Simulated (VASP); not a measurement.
# GaGe3 (Fm-3m) in VASP: notebook

GaGe3 is run at these levels: PBE; tasks: single point, relaxation of cell and atoms.

All numbers are computed with VASP 6.6.1; they aren't measurements. Logs are shortened: lines on timing, memory, paths and dates and some standing lists are left out, and cuts for length are marked.

## (1) The cell of the first run

Symmetry: Fm-3m, No. 225, cubic system. The conventional cell has a = 6.791 Å, b = 6.791 Å, c = 6.791 Å, α = 90.00°, β = 90.00°, γ = 90.00°. Ga (site symmetry m-3m) has 14 Ge at 2.94 to 3.40 Å within 3.9 Å. Ge (site symmetry m-3m) has 8 Ge at 2.94 Å and 6 Ga at 3.40 Å within 3.9 Å. Ge (site symmetry -43m) has 4 Ga at 2.94 Å and 10 Ge at 2.94 to 3.40 Å within 3.9 Å.

## (2) Single point, PBE

Contents of INCAR:

```
  PREC = Accurate
  ENCUT = 500
  EDIFF = 1E-6
  ISMEAR = 0
  SIGMA = 0.1
  LREAL = F
  LASPH = T
  NELM = 120
  ALGO = Normal
  ISIF = 2
  LWAVE = F
  LCHARG = F
  GGA = PE
  NBANDS = 36
  GGA_COMPAT = F
```

Contents of KPOINTS:

```
Automatic mesh
0
Gamma
  6 6 6
```

Contents of POSCAR:

```
GaGe3
1.0
    0.0000000000      3.3954608588      3.3954608588
    3.3954608588      0.0000000000      3.3954608588
    3.3954608588      3.3954608588      0.0000000000
Ga Ge
1 3
Direct
    0.0000000000      0.0000000000      0.0000000000
    0.5000000000      0.5000000000      0.5000000000
    0.2500000000      0.2500000000      0.2500000000
    0.7500000000      0.7500000000      0.7500000000
```

Potentials or basis: VASP PAW PBE potentials, release 64 (Ga_d, Ge_d).

Command:

```console
> cat potpaw_PBE.64/Ga_d/POTCAR potpaw_PBE.64/Ge_d/POTCAR > POTCAR
> mpirun -np 1 vasp_std > vasp.out
```

OUTCAR:

```text
PREC = Accurate
   ENCUT = 500
   EDIFF = 1E-6
   ISMEAR = 0
   LREAL = F
   LASPH = T
   NELM = 120
   ISIF = 2
   GGA = PE

 ion  position               nearest neighbor table
   1  0.000  0.000  0.000-
   2  0.500  0.500  0.500-
   3  0.250  0.250  0.250-
   4  0.750  0.750  0.750-

  LATTYP: Found a face centered cubic cell.
 ALAT       =     6.7909217176

  Lattice vectors:

 A1 = (   0.0000000000,   3.3954608588,   3.3954608588)
 A2 = (   3.3954608588,   0.0000000000,   3.3954608588)
 A3 = (   3.3954608588,   3.3954608588,   0.0000000000)

Analysis of symmetry for initial positions (statically):
=====================================================================
 Subroutine PRICEL returns:
 Original cell was already a primitive cell.

 Routine SETGRP: Setting up the symmetry group for a
 face centered cubic supercell.

 Subroutine GETGRP returns: Found 48 space group operations
 (whereof 48 operations were pure point group operations)
 out of a pool of 48 trial point group operations.

The static configuration has the point symmetry O_h .

Analysis of symmetry for dynamics (positions and initial velocities):
=====================================================================
 Subroutine PRICEL returns:
 Original cell was already a primitive cell.

 Routine SETGRP: Setting up the symmetry group for a
 face centered cubic supercell.

 Subroutine GETGRP returns: Found 48 space group operations
 (whereof 48 operations were pure point group operations)
 out of a pool of 48 trial point group operations.

The dynamic configuration has the point symmetry O_h .

 Subroutine INISYM returns: Found 48 space group operations
 (whereof 48 operations are pure point group operations),
 and found     1 'primitive' translations

----------------------------------------------------------------------------------------

                                     Primitive cell

  volume of cell :      78.2936

  direct lattice vectors                    reciprocal lattice vectors
     0.000000000  3.395460859  3.395460859    -0.147255416  0.147255416  0.147255416
     3.395460859  0.000000000  3.395460859     0.147255416 -0.147255416  0.147255416
     3.395460859  3.395460859  0.000000000     0.147255416  0.147255416 -0.147255416

  length of vectors
[... 73 lines left out ...]
   LSORBIT =      F    spin-orbit coupling
   LASPH  =      T    aspherical Exc in radial PAW
   ENCUT  =  500.0 eV  36.75 Ry    6.06 a.u.   8.75  8.75  8.75*2*pi/ulx,y,z
   NELM   =    120;   NELMIN=  2; NELMDL= -5     # of ELM steps
   EDIFF  = 0.1E-05   stopping-criterion for ELM
   LREAL  =      F    real-space projection
   EDIFFG = 0.1E-04   stopping-criterion for IOM
   NSW    =      0    number of steps for IOM
   IBRION =     -1    ionic relax: 0-MD 1-quasi-New 2-CG
   NFREE  =      0    steps in history (QN), initial steepest desc. (CG)
   ISIF   =      2    stress and relaxation
   ISYM   =      2    0-nonsym 1-usesym 2-fastsym
   POTIM  = 0.5000    time-step for ionic-motion
   TEBEG  =    0.0;   TEEND  =   0.0 temperature during run
   PSTRESS=    0.0 pullay stress
   NELECT =      55.0000    total number of electrons
   NUPDOWN=      -1.0000    fix difference up-down
   EMIN   =  10.00;   EMAX   =-10.00  energy-range for DOS
   EFERMI =   0.00;   METHOD = LEGACY
   ISMEAR =     0;   SIGMA  =   0.10  broadening in eV -4-tet -1-fermi 0-gaus
   EFERMI_NEDOS =   21; number of points for ismear=-14 and -15
   IALGO  =     38    algorithm
   IMIX   =      4    mixing-type and parameters
     AMIX     =   0.40;   BMIX     =  1.00
     AMIX_MAG =   1.60;   BMIX_MAG =  1.00
  volume/ion in A,a.u.               =      19.57       132.09
  Fermi-wavevector in a.u.,A,eV,Ry     =   1.455304  2.750125 28.815904  2.117909
  Thomas-Fermi vector in A             =   2.572354
   LORBIT       =      0    0 simple, 1 ext, 2 COOP (PROOUT), +10 PAW based schemes
   GGA     = PE    functional components
   LHFCALC =     F    Hartree Fock is set to
   AEXX    =    0.0000 exact exchange contribution
   IVDW    =     0    specifies the selected vdW correction
   LEPSILON=     F    determine dielectric tensor
   LRPA    =     F    only Hartree local field effects (RPA)
 non-spin polarized calculation
 Gauss-broadening in eV      SIGMA  =   0.10
  energy-cutoff  :      500.00
  volume of cell :       78.29
 maximum number of plane-waves:      2012
   NGX = 17   NGY = 17   NGZ = 17

 number of electron      55.0000025 magnetization

 Free energy of the ion-electron system (eV)
  ---------------------------------------------------
  ext. energy  EPLUGINS =         0.00000000
  ---------------------------------------------------
  free energy    TOTEN  =       -15.29463707 eV

  energy without entropy =      -15.29110007  energy(sigma->0) =      -15.29286857

 E-fermi :   6.0056     XC(G=0): -11.0470

 val. band max:        5.9248054519   @ k =   0.1667   0.1667   0.0000
 cond. band min:       6.1282308481   @ k =  -0.3333   0.3333   0.0000
 fundamental gap:      0.2034253962
 Fermi energy:         6.0056311922

 k-point     1 :       0.0000    0.0000    0.0000
  band No.  band energies     occupation
      1     -18.6221      2.00000
      2     -18.6221      2.00000
      3     -18.6087      2.00000
      4     -18.6087      2.00000
      5     -18.6087      2.00000
      6     -18.6047      2.00000
[... 613 lines left out ...]
     35      12.4747      0.00000
     36      12.5486      0.00000

------------------------ aborting loop because EDIFF is reached ----------------------------------------

  FORCE on cell =-STRESS in cart. coord.  units (eV):
  Direction    XX          YY          ZZ          XY          YZ          ZX
  --------------------------------------------------------------------------------------
  -------------------------------------------------------------------------------------
  Total       -0.0064210     -0.0064210     -0.0064210      0.0000000      0.0000000      0.0000000
  in kB       -0.1313982     -0.1313982     -0.1313982      0.0000000      0.0000000      0.0000000
  external PRESSURE =      -0.1313982 kB  Pullay stress =       0.0000000 kB

 VOLUME and BASIS-vectors are now :
 -----------------------------------------------------------------------------
  energy-cutoff  :      500.00
  volume of cell :       78.29
      direct lattice vectors                 reciprocal lattice vectors
     0.000000000  3.395460859  3.395460859    -0.147255416  0.147255416  0.147255416
     3.395460859  0.000000000  3.395460859     0.147255416 -0.147255416  0.147255416
     3.395460859  3.395460859  0.000000000     0.147255416  0.147255416 -0.147255416

 POSITION                                       TOTAL-FORCE (eV/Angst)
 -----------------------------------------------------------------------------------
      0.00000      0.00000      0.00000         0.000000      0.000000      0.000000
      3.39546      3.39546      3.39546         0.000000      0.000000      0.000000
      1.69773      1.69773      1.69773         0.000000      0.000000      0.000000
      5.09319      5.09319      5.09319        -0.000000     -0.000000     -0.000000
 -----------------------------------------------------------------------------------
    total drift:                                0.000000      0.000000      0.000000

  FREE ENERGIE OF THE ION-ELECTRON SYSTEM (eV)
  ---------------------------------------------------
  free  energy   TOTEN  =       -15.2946370653 eV

  energy  without entropy=      -15.2911000667  energy(sigma->0) =      -15.29286857
```

OSZICAR:

```text
N       E                     dE             d eps       ncg     rms          rms(c)
DAV:   1     0.417697609642E+03    0.41770E+03   -0.26255E+04  1412   0.393E+03
DAV:   2     0.615200338498E+02   -0.35618E+03   -0.34717E+03  1160   0.732E+02
DAV:   3    -0.114977687122E+02   -0.73018E+02   -0.72092E+02  1232   0.196E+02
DAV:   4    -0.152850281355E+02   -0.37873E+01   -0.37759E+01  1348   0.508E+01
DAV:   5    -0.153608350524E+02   -0.75807E-01   -0.75774E-01  1300   0.816E+00    0.197E+00
DAV:   6    -0.153098143503E+02    0.51021E-01   -0.95905E-02  1456   0.485E+00    0.106E+00
DAV:   7    -0.152957874187E+02    0.14027E-01   -0.48936E-02  1528   0.266E+00    0.215E-01
DAV:   8    -0.152946968950E+02    0.10905E-02   -0.51508E-03  1260   0.156E+00    0.661E-02
DAV:   9    -0.152946209910E+02    0.75904E-04   -0.87523E-04  1404   0.353E-01    0.255E-02
DAV:  10    -0.152946327075E+02   -0.11716E-04   -0.68989E-05  1268   0.840E-02    0.137E-02
DAV:  11    -0.152946363157E+02   -0.36082E-05   -0.49511E-06  1356   0.335E-02    0.320E-03
DAV:  12    -0.152946370653E+02   -0.74959E-06   -0.67313E-07   644   0.847E-03
   1 F= -.15294637E+02 E0= -.15292869E+02  d E =-.353700E-02
```

stdout:

```text
POSCAR found type information on POSCAR GaGe
 POSCAR found :  2 types and       4 ions
 scaLAPACK will be used
 LDA part: xc-table for (Slater+PW92), standard interpolation
 POSCAR, INCAR and KPOINTS ok, starting setup
 FFT: planning ... GRIDC
 FFT: planning ... GRID_SOFT
 FFT: planning ... GRID
 WAVECAR not read
 entering main loop
```

Wall time 43 s (1 thread of Intel Xeon (Emerald Rapids), shared host); peak memory 0.22 GiB.

What came out:

```
Free energy            : -15.2946 eV
Pressure               : 0.0 GPa
Band gap on the k mesh : zero (an odd number of electrons rules out a gap without spin polarisation)
```

Levels at points of the mesh, in eV from the Fermi level:
| k point | band 25 | band 26 | band 27 | band 28 | band 29 | band 30 | band 31 | band 32 |
| --- | --- | --- | --- | --- | --- | --- | --- | --- |
| (0.00, 0.00, 0.00) | -1.47 | -1.47 | -1.18 | -1.16 | -1.16 | -1.16 | 0.34 | 0.34 |
| (0.50, 0.00, 0.00) | -2.45 | -2.45 | -1.93 | -1.93 | 1.81 | 1.83 | 4.06 | 4.06 |
| (0.50, 0.50, 0.00) | -4.67 | -4.67 | 2.92 | 3.03 | 3.03 | 3.39 | 3.77 | 3.77 |

Caveat: an odd number of electrons without spin polarisation forces a metal; a magnetic or distorted state may lie lower.

## (3) Relaxation of cell and atoms, PBE

Contents of INCAR:

```
SYSTEM = GaGe3
PREC = Accurate
ENCUT = 500
EDIFF = 1E-7
ISMEAR = 0
SIGMA = 0.1
LREAL = .False.
LASPH = .True.
NELM = 120
ALGO = Normal
ISIF = 3
LWAVE = .False.
LCHARG = .False.
GGA = PE
IBRION = 2
NSW = 80
EDIFFG = -0.02
GGA_COMPAT = .False.
NELMIN = 4
```

Contents of KPOINTS:

```
regular mesh
0
Gamma
  6 6 6
  0 0 0
```

POSCAR is that of step 2.

Potentials or basis: VASP PAW PBE potentials, release 64 (Ga_d, Ge_d).

Command:

```console
> cat potpaw_PBE.64/Ga_d/POTCAR potpaw_PBE.64/Ge_d/POTCAR > POTCAR
> mpirun -np 1 vasp_std > vasp.out
```

Wall time 24 s (1 thread of Intel Xeon 8481C, shared host); peak memory 0.21 GiB.

The run converged. Its results:

* Free energy: -15.2946 eV
* Pressure after relaxing: 0.0 GPa
* Band gap on the k mesh: zero (an odd number of electrons rules out a gap without spin polarisation)

Final structure:
```yaml
crystal:
  lattice:
    - [0.00000, 3.39546, 3.39546]
    - [3.39546, 0.00000, 3.39546]
    - [3.39546, 3.39546, 0.00000]
  atoms:
    - { symbol: Ga, position: [0.00000, 0.00000, 0.00000] }
    - { symbol: Ge, position: [0.50000, 0.50000, 0.50000] }
    - { symbol: Ge, position: [0.25000, 0.25000, 0.25000] }
    - { symbol: Ge, position: [0.75000, 0.75000, 0.75000] }
```

Levels at points of the mesh, in eV from the Fermi level:
| k point | band 26 | band 27 | band 28 | band 29 | band 30 | band 31 |
| --- | --- | --- | --- | --- | --- | --- |
| (0.00, 0.00, 0.00) | -1.47 | -1.18 | -1.16 | -1.16 | -1.16 | 0.34 |
| (0.50, 0.00, 0.00) | -2.45 | -1.93 | -1.93 | 1.81 | 1.83 | 4.06 |
| (0.50, 0.50, 0.00) | -4.67 | 2.92 | 3.03 | 3.03 | 3.39 | 3.77 |

Caveat: the relaxation stopped at its first step, so nothing moved; an odd number of electrons without spin polarisation forces a metal; a magnetic or distorted state may lie lower.

The gap in the log of VASP goes by the Fermi energy; the results here count the filled bands.